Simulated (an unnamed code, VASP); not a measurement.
# Hf2NO: VASP beside the unnamed code

The input INCAR:

```
SYSTEM = Hf2NO
PREC = Accurate ; ENCUT = 600
EDIFF = 1E-7 ; ISMEAR = 0
SIGMA = 0.1 ; LREAL = .FALSE.
LASPH = .TRUE. ; NELM = 60
ALGO = Normal ; ISIF = 3
LWAVE = .FALSE. ; LCHARG = .FALSE.
GGA = PE ; IBRION = 2
NSW = 90 ; EDIFFG = -0.04
```

KPOINTS

```
Automatic mesh
0
G
  6 6 4
  0 0 0
```

File POSCAR:

```
Hf2NO
1.0
    3.4140973300      0.0000000000      0.0000000000
    0.0000000000      3.4140973300      0.0000000000
    0.0000000000      0.0000000000      4.8382135500
Hf N O
2 1 1
Direct
    0.0000000000      0.0000000000      0.5000000000
    0.5000000000      0.5000000000      0.0000000000
    0.0000000000      0.0000000000      0.0000000000
    0.5000000000      0.5000000000      0.5000000000
```

Input for the unnamed code:

```yaml
crystal:
  lattice:
    - [3.41409733, 0.0, 0.0]
    - [0.0, 3.41409733, 0.0]
    - [0.0, 0.0, 4.83821355]
  atoms:
    - { symbol: Hf, position: [0.0, 0.0, 0.5] }
    - { symbol: Hf, position: [0.5, 0.5, 0.0] }
    - { symbol: "N", position: [0.0, 0.0, 0.0] }
    - { symbol: O, position: [0.5, 0.5, 0.5] }
basis:
  ecutwfc: 420
kpoints:
  mp_grid: { grid: [6, 6, 4] }
hamiltonian:
  xc: pbe
scf:
  occupations: { method: gaussian, width: 0.1 }
  lower_state_search: "off"
output:
  forces: true
  stress: true
  eigenvalues: true
relax:
  adjacent_minimum: "off"
  f_tol: 0.04
  max_steps: 70
  cell: { stress_tol: 0.4 }
```

Change from the starting cell: species swapped into the CaEuS2 type (P4/mmm, No. 123).

Alike in both runs: task relaxation of cell and atoms; functional PBE; k mesh 6 × 6 × 4; occupations gaussian, width 0.1 eV; no spin polarisation.

|  | VASP | unnamed code |
| --- | --- | --- |
| version | VASP 6.6.1 | unnamed code |
| potentials or method | VASP PAW PBE potentials, release 64 (Hf_pv, N, O), cutoff 600 eV | scalar-relativistic, plane waves, PAW |
| valence electrons in the cell | 31 | 63 |

The unnamed code gave:

```
gap on the k mesh at the Fermi level, each at its own relaxed structure (eV) : none
relaxed volume (Å³/atom)                                                     : 11.87
relaxed cell length with the largest relative difference (Å)                 : 3.231
```

Which values does VASP return?

gap on the k mesh at the Fermi level, each at its own relaxed structure (eV): none; relaxed volume (Å³/atom): 11.70; relaxed cell length with the largest relative difference (Å): 3.214.

A gap of «none» marks a metal or a gap that the smearing closes. VASP's potentials hold 31 valence electrons a cell and the unnamed code's 63, so a difference there can come from the potentials and not from the codes.

Neither program's run includes spin-orbit coupling. Noted on VASP's run: the volume moved by over 15 %; too few bands were computed for a metal, which touches its energy and stress.

Cost of the runs:

|  | VASP | unnamed code |
| --- | --- | --- |
| wall time | not given | 31 s |
| run on | 1 core | 1 thread |
| processor | Intel Xeon Platinum 8488C (Sapphire Rapids) | Intel Xeon Platinum 8259CL (Skylake/Cascade Lake) |
| launch command | `mpirun -np 1 vasp_std > vasp.out` | `dft run input.yaml --threads 1 --pin off --max-ram 2560MiB --backend cpu --events-out ev --progress --plain --runs-dir out` |

Each run was timed once on a host shared with other jobs, which can slow it. The unnamed code's time covers its whole relaxation, of 7 steps. The unnamed code was a development build.
